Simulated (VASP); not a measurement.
Here is a VASP 6.6.1 calculation.

Contents of INCAR:

```
SYSTEM = SiH2C
PREC     = Accurate       ! precision mode
ENCUT    = 520            ! plane-wave cutoff, eV
EDIFF    = 1E-6           ! SCF threshold, eV
ISMEAR   = 0              ! smearing method
SIGMA    = 0.05           ! smearing width, eV
LREAL    = .False.        ! projectors in reciprocal space
LASPH    = .True.         ! aspherical terms in the spheres
NELM     = 120            ! most SCF steps
ALGO     = Normal         ! electronic algorithm
ISIF     = 2              ! what is computed and relaxed
LWAVE    = .False.        ! write WAVECAR
LCHARG   = .False.        ! write CHGCAR
LDIPOL   = .True.       
IDIPOL   = 3            
DIPOL    = 0.5 0.5 0.504
GGA      = PE             ! functional
IVDW     = 12             ! dispersion correction
NBANDS   = 13             ! bands
GGA_COMPAT= .False.      
NELMDL   = -8
```

The input KPOINTS:

```
regular mesh
0
Gamma
  12 12 1
  0 0 0
```

The input POSCAR:

```
SiH2C
1.0
    3.1098305147      0.0000000000      0.0000000000
   -1.5549152573      2.6931922272      0.0000000000
    0.0000000000      0.0000000000     20.1133332843
C Si H
1 1 2
Direct
    0.3333333333      0.6666666667      0.5235328696
    0.6666666667      0.3333333333      0.4948467219
    0.3333333333      0.6666666667      0.5785247889
    0.6666666667      0.3333333333      0.4204970199
```

Potentials or basis: VASP PAW PBE potentials, release 64 (C, Si, H).

Run with:

```sh
$ cat potpaw_PBE.64/C/POTCAR potpaw_PBE.64/Si/POTCAR potpaw_PBE.64/H/POTCAR > POTCAR
$ mpirun -np 1 vasp_std > vasp.out
```

Predict the band gap on the k mesh.

3.75 eV.

Estimate the largest force.

0.031 eV/Å.

Estimate the dispersion energy per atom.

-0.086 eV.

Forces on the atoms (eV/Å):
```
C    0.000  0.000 -0.023
Si   0.000  0.000 -0.018
H    0.000  0.000  0.031
H    0.000  0.000  0.010
```

Timing: the PBE+D3(BJ) single point behind this (4 atoms in its input) needed 63 s (wall time) on one MPI rank of Intel Xeon 8481C. The host was shared with other jobs.
